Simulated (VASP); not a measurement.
Runs of VASP 6.6.1 on ZnHg3. The structure is that of space group Pm-3m (No. 221), or close to it. The cells are those of the table. 

```csv
cell,gap on the mesh (eV),pressure (GPa)
"a = 4.502 Å, 4 atoms",none,-5.8
"a = 4.682 Å, 4 atoms",none,-6.4
"a = 4.623 Å, 4 atoms",none,(a)
"a = 4.739 Å, 4 atoms",none,-6.4
```

Alike in all rows: task single point; level LDA; potentials or basis VASP PAW LDA potentials, release 64 (Zn, Hg); no spin polarisation; k mesh 5 × 5 × 5; cutoff (eV) 500; smearing methfessel-paxton 0.02 eV.

Task: Estimate the missing entries.

Result: (a) -5.9.

Caveats: the cell stands under tension; spin-orbit coupling is left out, which moves the levels of the heavy elements.

A k mesh can miss the band edges, and the runs leave out spin-orbit coupling on Hg.

A gap of «none» marks levels without a gap at the run's occupations.

Timing: 4 timed runs behind this (LDA single point; inputs of 4 atoms) needed 23 to 33 s of wall time each, on one MPI rank of Intel Xeon (Emerald Rapids) or Intel Xeon 8481C. Launch command: `mpirun -np 1 vasp_std > vasp.out`. The hosts were shared with other jobs.
